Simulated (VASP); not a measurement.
Set up this calculation in VASP 6.6.1, as the native input.

```yaml
Task: relaxation of cell and atoms
Functional: PBEsol
Potentials_or_basis: VASP PAW PBE potentials, release 64 (Fe)
Cutoff: 600 eV
k_mesh: 22 × 22 × 22
Occupations: gaussian, width 0.1 eV
Spin: collinear spin, ferromagnetic start
Starting_moments: "[2.24] μB"
Target_pressure: 18.75 GPa
Dipole_correction: no
Further_INCAR_settings: ALGO = Normal; EDIFF = 1e-07; IBRION = 2; EDIFFG = -0.004; NSW = 70; ISIF = 3
```

The structure of Fe lies in POSCAR:

```
Fe
1.0
   -1.3706695938      1.3706695938      1.3706695938
    1.3706695938     -1.3706695938      1.3706695938
    1.3706695938      1.3706695938     -1.3706695938
Fe
1
Direct
    0.0000000000      0.0000000000      0.0000000000
```

The input as run:

INCAR

```
ALGO = Normal ; EDIFF = 1E-7
EDIFFG = -0.004 ; ENCUT = 600
GGA = PS ; GGA_COMPAT = False
IBRION = 2 ; ISIF = 3
ISMEAR = 0 ; ISPIN = 2
LASPH = True ; LCHARG = False
LMAXMIX = 4 ; LORBIT = 11
LREAL = False ; LWAVE = False
MAGMOM = 2.24 ; NELM = 200
NELMIN = 4 ; NSW = 70
PREC = Accurate ; PSTRESS = 187.5
SIGMA = 0.1
```

KPOINTS

```
k-points
0
Gamma
  22 22 22
```

Potentials or basis: VASP PAW PBE potentials, release 64 (Fe).

The run is started by

```console
$ cat potpaw_PBE.64/Fe/POTCAR > POTCAR
$ mpirun -np 1 vasp_std > vasp.out
```

It gave:

```json
{
  "Relaxed volume": "10.06 Å³/atom",
  "Relaxed cell": "a = 2.356 Å, b = 2.356 Å, c = 2.356 Å, α = 109.47°, β = 109.47°, γ = 109.47°",
  "Space group after relaxing (to 0.1 Å)": "Im-3m (No. 229)",
  "Energy change on relaxing (the run minimises the enthalpy)": "+22.8 meV/atom",
  "Ionic steps": "4",
  "Pressure after relaxing": "18.8 GPa",
  "Band gap on the k mesh": "zero (filled and empty bands overlap)",
  "Net moment": "1.97 μB per cell",
  "Site moments": "Fe +1.94 μB",
  "Valence electrons inside the program's atomic spheres": "Fe 7.56"
}
```

Caveat: the cell is relaxed towards a set pressure, so the run minimises the enthalpy, not the energy; the PAW data sets were made with another functional, which shifts forces and pressure a little.

It took 2.9 min on 1 thread of Oxide Virtual Turin-like Processor, on a shared host, peak memory 0.16 GiB.
